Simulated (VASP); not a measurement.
Input of a VASP 6.6.1 run:

INCAR

```
PREC = Accurate
ENCUT = 520
EDIFF = 1E-7
ISMEAR = 0
SIGMA = 0.01
LREAL = F
LASPH = T
NELM = 80
ALGO = Normal
ISIF = 2
LWAVE = F
LCHARG = T
GGA = PE
LELF = T
LVHAR = T
NBANDS = 25
```

KPOINTS

```
regular mesh
0
Gamma
  4 4 4
```

POSCAR

```
Na3SBr
1.0
    5.2587246792      0.0000000000      0.0000000000
    0.0000000000      5.2587246792      0.0000000000
    0.0000000000      0.0000000000      5.2587246792
Br S Na
1 1 3
Direct
    0.0000000000      0.0000000000      0.0000000000
    0.5000000000      0.5000000000      0.5000000000
    0.5000000000      0.5000000000      0.0000000000
    0.5000000000      0.0000000000      0.5000000000
    0.0000000000      0.5000000000      0.5000000000
```

Potentials or basis: VASP PAW PBE potentials, release 64 (Br, S, Na_pv).

Run with:

```console
$ cat potpaw_PBE.64/Br/POTCAR potpaw_PBE.64/S/POTCAR potpaw_PBE.64/Na_pv/POTCAR > POTCAR
$ mpirun -np 1 vasp_std > vasp.out
```

(1) Predict the pressure.

(2) Estimate the band gap on the k mesh.

Results:

(1) 0.0 GPa.

(2) 2.52 eV.

Time and hardware: the PBE single point behind this (5 atoms in its input) took 22 s of wall time on one MPI rank of Intel Xeon 8481C. The host was shared with other jobs, which can slow a run.
